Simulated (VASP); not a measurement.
Wanted: the native input for a VASP 6.6.1 run.

```yaml
Task: single point
Functional: PBEsol
Potentials_or_basis: VASP PAW PBE potentials, release 64 (Ga_d)
Cutoff: 500 eV
k_mesh: 8 × 8 × 8
Occupations: gaussian, width 0.1 eV
Spin: no spin polarisation
Dipole_correction: no
Further_INCAR_settings: ALGO = Normal; EDIFF = 1e-06; NBANDS = 12
```

The structure of Ga lies in POSCAR:

```
Ga
1.0
   -1.8275222327      1.8275222327      1.8275222327
    1.8275222327     -1.8275222327      1.8275222327
    1.8275222327      1.8275222327     -1.8275222327
Ga
1
Direct
    0.0000000000      0.0000000000      0.0000000000
```

This isn't the form of Ga at room conditions, which is orthorhombic.

This cell differs from its parent crystal: Tl replaced by Ga, lengths x 0.905, strained.

These files were run (other wordings do the same):

INCAR

```
  PREC = Accurate
  ENCUT = 500
  EDIFF = 1E-6
  ISMEAR = 0
  SIGMA = 0.1
  LREAL = False
  LASPH = True
  NELM = 120
  ALGO = Normal
  ISIF = 2
  LWAVE = False
  LCHARG = True
  GGA = PS
  LELF = True
  LVHAR = True
  NBANDS = 12
  GGA_COMPAT = False
```

KPOINTS

```
Automatic mesh
0
Gamma
  8 8 8
```

Potentials or basis: VASP PAW PBE potentials, release 64 (Ga_d).

Run with:

```console
$ cat potpaw_PBE.64/Ga_d/POTCAR > POTCAR
$ mpirun -np 1 vasp_std > vasp.out
```

Results of the run:

- Pressure: -8.1 GPa
- Band gap on the k mesh: zero (an odd number of electrons rules out a gap without spin polarisation)

Caveat: the cell differs from its parent crystal (Tl replaced by Ga, lengths x 0.905, strained); the cell stands under tension; the PAW data sets were made with another functional, which shifts forces and pressure a little.

Wall time 7.2 s on 1 thread of Intel Xeon 8481C (shared host), peak memory 0.14 GiB.
